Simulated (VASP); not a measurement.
A run of VASP 6.6.1 is set up as follows.

The input POSCAR:

```
SiC
1.0
    0.0000000000      1.8652471506      1.8652471506
    1.8652471506      0.0000000000      1.8652471506
    1.8652471506      1.8652471506      0.0000000000
Si C
1 1
Direct
    0.0000000000      0.0000000000      0.0000000000
    0.2500000000      0.2500000000      0.2500000000
```

The input INCAR.step1:

```
ALGO = Normal
EDIFF = 1E-5
ENCUT = 660
GGA = PE
GGA_COMPAT = F
ISMEAR = 0
LASPH = T
LCHARG = F
LREAL = F
LWAVE = T
NBANDS = 11
NELM = 120
PREC = Accurate
SIGMA = 0.02
```

The input INCAR.step2:

```
ALGO = Normal
EDIFF = 1E-6
ENCUT = 660
GGA_COMPAT = F
ISIF = 2
ISMEAR = 0
ISTART = 1
LASPH = T
LCHARG = F
LMIXTAU = T
LREAL = F
LWAVE = F
METAGGA = R2SCAN
NBANDS = 11
NELM = 120
PREC = Accurate
SIGMA = 0.02
```

The input KPOINTS:

```
k-points
0
Gamma
  16 16 16
```

Potentials or basis: VASP PAW PBE potentials, release 64 (Si, C).

Launch:

```bash
$ cat potpaw_PBE.64/Si/POTCAR potpaw_PBE.64/C/POTCAR > POTCAR
$ cp INCAR.step1 INCAR
$ mpirun -np 1 vasp_std > vasp.out
$ cp INCAR.step2 INCAR
$ mpirun -np 1 vasp_std > vasp.out
```

(1) Predict the pressure.

(2) Estimate the band gap on the k mesh.

## Answers

(1) 248.5 GPa.

(2) 1.27 eV (least direct gap 5.45 eV).

Caveat: the cell stands under pressure; the PAW data sets were made with another functional, which shifts forces and pressure a little.

Time and hardware: the r2SCAN single point behind this (2 atoms in its input) needed 93 s of wall time on one MPI rank of Intel Xeon 8481C. The host was shared, so the time is rough.
